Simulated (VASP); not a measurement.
Here is a VASP 6.6.1 calculation.

Contents of INCAR:

```
SYSTEM = Mo
  ALGO = Normal
  EDIFF = 1E-6
  ENCUT = 520
  GGA = PS
  ISIF = 2
  ISMEAR = 0
  LASPH = .True.
  LCHARG = .True.
  LELF = .True.
  LREAL = .False.
  LVHAR = .True.
  LWAVE = .False.
  NBANDS = 13
  NELM = 80
  PREC = Accurate
  SIGMA = 0.15
```

The input KPOINTS:

```
k-points
0
Gamma
  18 18 18
  0 0 0
```

The input POSCAR:

```
Mo
1.0
    2.8038981571      0.0000000000      0.0000000000
   -1.4019490786      2.4282470337      0.0000000000
    0.0000000000      0.0000000000      2.6190602175
Mo
1
Direct
    0.0000000000      0.0000000000      0.5000000000
```

Potentials or basis: VASP PAW PBE potentials, release 64 (Mo_sv).

Launch:

```console
$ cat potpaw_PBE.64/Mo_sv/POTCAR > POTCAR
$ mpirun -np 1 vasp_std > vasp.out
```

Q: Estimate the pressure.

A: -16.8 GPa.

Q: Estimate the band gap on the k mesh.

A: Zero (bands 7 and 8 overlap by 1.66 eV).

Stress tensor (GPa, compression positive):
```
-14.86   0.00   0.00
  0.00 -14.86   0.00
  0.00   0.00 -20.67
```

Caveat: the cell differs from its parent crystal (strain +0.025 along x and y, +0.025 along z); the stress differs along the axes, from -21 to -15 GPa; the PAW data sets were made with another functional, which shifts forces and pressure a little.

Run time: the PBEsol single point behind this took 25 s of wall time on one MPI rank of Intel Xeon Platinum 8559C (Emerald Rapids). The host was shared, so the time is rough.
